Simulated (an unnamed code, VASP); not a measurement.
## Te4Pt3: VASP beside the unnamed code

```
Pt Te
1.0
     1.99400    1.15124   11.79667
    -1.99400    1.15124   11.79667
     0.00000   -2.30247   11.79667
Pt Te
3 4
Direct
  0.85400 0.85400 0.85400
  0.14600 0.14600 0.14600
  0.00000 0.00000 0.00000
  0.70500 0.70500 0.70500
  0.29500 0.29500 0.29500
  0.55700 0.55700 0.55700
  0.44300 0.44300 0.44300
```

Alike in both runs: functional PBEsol; k mesh 8 × 8 × 8; occupations fermi-dirac, width 0.05 eV; no spin polarisation; Hubbard terms Pt d U = 4.0 eV.

|  | VASP | unnamed code |
| --- | --- | --- |
| version | VASP 6.6.1 | unnamed code |
| potentials or method | VASP PAW PBE potentials, release 64 (Pt, Te) | unnamed-code PAW |
| plane-wave cutoff (eV) | 520 | 420 |
| valence electrons in the cell | 54 | 118 |
| task | single point | band structure |

VASP gave:

* gap on the k mesh at the Fermi level (eV): none
* pressure (GPa): -4.0
* traceless stress, the component that is largest in VASP (GPa): 0.08
* rms of the force components (eV/Å): 0.268

What did the unnamed code give for the same quantities?

gap on the k mesh at the Fermi level (eV): none; pressure (GPa): -1.1; traceless stress, the component that is largest in VASP (GPa): -0.83; rms of the force components (eV/Å): 0.197.

VASP's potentials were made for PBE, not for PBEsol. The programs project onto different local orbitals, so the same U acts differently, and such runs can settle in different states. Atom by atom the forces differ by 0.147 eV/Å (rms over components). A gap of «none» marks a metal or a gap that the smearing closes. VASP's potentials hold 54 valence electrons a cell and the unnamed code's 118, so a difference there can come from the potentials and not from the codes.

Neither program's run includes spin-orbit coupling.

Time and hardware:

- unnamed code: 43 s of wall time on 4 threads of an Arm Neoverse V1, started by `dft run input.yaml --threads 4 --pin off --max-ram 11264MiB --backend cpu --events-out ev --progress --plain --runs-dir out`.

Each time is that of a single run on a shared host, so it is rough. A time includes anything else that the run computed. The unnamed code was a development build.
